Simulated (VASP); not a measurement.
Here is a VASP 6.6.1 calculation.

The input INCAR:

```
PREC = Accurate
ENCUT = 520
EDIFF = 1E-6
ISMEAR = 0
SIGMA = 0.1
LREAL = Auto
LASPH = T
NELM = 60
ALGO = Normal
ISIF = 2
LWAVE = F
LCHARG = T
LDIPOL = T
IDIPOL = 3
DIPOL = 0.5 0.5 0.469
GGA = PE
IVDW = 12
LELF = T
LVHAR = T
LVACPOTAV = T
NBANDS = 68
```

KPOINTS

```
regular mesh
0
Gamma
  6 6 1
```

POSCAR

```
C24N
1.0
    4.9299593294      0.0000000000      0.0000000000
   -2.4649796647      4.2694700189      0.0000000000
    0.0000000000      0.0000000000     25.7384327567
C N
24 1
Direct
    0.0000000000      0.0000000000      0.3302454380
   -0.0000000351      0.4999999978      0.3302454380
    0.5000000680      0.0000000000      0.3302454380
    0.5000000329      0.4999999978      0.3302454380
    0.1666667050      0.3333334099      0.3302454380
    0.1666666699      0.8333334077      0.3302454380
    0.6666667730      0.3333334099      0.3302454380
    0.6666667379      0.8333334077      0.3302454380
    0.0034202972     -0.0028450838      0.4612994937
    0.0034208280      0.4971239968      0.4613001931
    0.5034729118     -0.0028373545      0.4613676408
    0.5034470256      0.4971506980      0.4612915678
    0.3367896183      0.1638334493      0.4613506623
    0.3367921148      0.6638015930      0.4613514782
    0.8367804324      0.1638088561      0.4612907519
    0.8367438017      0.6637924584      0.4612989886
   -0.0157043694     -0.0119241966      0.5913145973
   -0.0157636136      0.4800335852      0.5913105955
    0.4975741317     -0.0093196579      0.6007546437
    0.4900065727      0.4869222622      0.5928396707
    0.1534942240      0.3186842849      0.5928489176
    0.1456949777      0.8147484312      0.6006874679
    0.6590256114      0.3254040885      0.5913163456
    0.6591311581      0.8175251225      0.5913001442
    0.3215032905      0.9023178481      0.6491273248
```

Potentials or basis: VASP PAW PBE potentials, release 64 (C, N).

Run with:

```sh
$ cat potpaw_PBE.64/C/POTCAR potpaw_PBE.64/N/POTCAR > POTCAR
$ mpirun -np 1 vasp_std > vasp.out
```

**Question.** What does it give for the largest force?

**Answer.** 0.172 eV/Å.

**Question.** Estimate the dispersion energy per atom.

**Answer.** -0.129 eV.

**Question.** Estimate the band gap on the k mesh.

**Answer.** Zero (an odd number of electrons rules out a gap without spin polarisation).

Forces in eV/Å, atoms in the order of the input:
```
C    0.000  0.001  0.014
C    0.000  0.000  0.014
C    0.000  0.001  0.013
C    0.000  0.001  0.014
C   -0.004  0.002 -0.014
C   -0.003  0.002 -0.013
C   -0.004  0.002 -0.014
C   -0.004  0.002 -0.014
C    0.006 -0.004 -0.002
C    0.006 -0.004 -0.001
C    0.006 -0.002 -0.001
C    0.007 -0.004 -0.002
C    0.000  0.000  0.001
C   -0.002  0.001  0.001
C   -0.003  0.002  0.000
C   -0.002  0.002  0.000
C    0.010  0.005 -0.010
C    0.003  0.012 -0.013
C    0.074  0.030 -0.054
C   -0.015 -0.001 -0.002
C    0.007 -0.001  0.000
C   -0.073 -0.050 -0.061
C    0.009  0.000 -0.012
C   -0.016 -0.003 -0.014
N   -0.004  0.007  0.172
```

Caveat: an odd number of electrons without spin polarisation forces a metal; a magnetic or distorted state may lie lower.

The PBE+D3(BJ) single point behind this (25 atoms in its input) took 57 min of wall time on one MPI rank of Intel Xeon 8259CL. The host was shared with other jobs, which can slow a run.
